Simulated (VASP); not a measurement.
**EuO (mix): single point with PBE**

Crystal: EuO (mix).

```
Eu O
1.0
     0.00000    2.57195    2.57195
     2.57195    0.00000    2.57195
     2.57195    2.57195    0.00000
Eu O
1 1
Direct
  0.00000 0.00000 0.00000
  0.50000 0.50000 0.50000
```

```yaml
Program: VASP 6.6.1
Task: single point
Functional: PBE
Potentials_or_basis: VASP PAW PBE potentials, release 64 (Eu, O)
Cutoff: 600 eV
k_mesh: 6 × 6 × 6
Occupations: gaussian, width 0.1 eV
Spin: collinear spin, ferromagnetic start
Starting_moments: "[7.0, 0.0] μB"
Dipole_correction: no
Further_INCAR_settings: ALGO = Normal; EDIFF = 1e-06; NBANDS = 22
```

The pressure is -4.5 GPa and the band gap on the k mesh is zero (filled and empty bands overlap). The net moment is 6.97 μB per cell. The site moments are Eu +6.59; O -0.10 μB. The valence electrons inside the program's atomic spheres are Eu 14.80; O 4.94.

Levels at points of the mesh, in eV from the Fermi level:
Spin up:
```
           k point  band 11  band 12  band 13  band 14  band 15  band 16  band 17  band 18  band 19  band 20
(0.00, 0.00, 0.00)    -0.25    -0.25    -0.25     0.05     0.05     0.05     1.61     1.61     1.61     3.85
(0.50, 0.00, 0.00)    -0.50    -0.29    -0.29    -0.28    -0.25     2.22     4.33     4.33     4.70     7.59
(0.50, 0.50, 0.00)    -0.41    -0.38    -0.38    -0.30    -0.06    -0.06     3.38     5.70     6.55     6.55
```
Spin down:
```csv
k point,band 5,band 6,band 7,band 8,band 9,band 10,band 11,band 12
"(0.00, 0.00, 0.00)",-17.63,-3.81,-3.81,-3.81,0.65,2.73,2.73,2.73
"(0.50, 0.00, 0.00)",-16.42,-5.79,-4.86,-4.86,3.04,3.68,4.14,4.14
"(0.50, 0.50, 0.00)",-18.05,-3.85,-3.76,-3.76,-0.23,4.16,4.26,4.34
```

It took 26 s on 1 thread of Intel(R) Xeon(R) 6975P-C (Granite Rapids) (shared host), peak memory 0.21 GiB.

Caveat: spin-orbit coupling is left out, which moves the levels of the heavy elements; a cell with one magnetic atom can't hold antiferromagnetic order, which such compounds often take; without U or exact exchange the f levels are misplaced, which can close gaps and shift moments and volumes. With open d or f shells a metallic result of PBE can be an artefact of self-interaction; +U or a hybrid may open a gap.
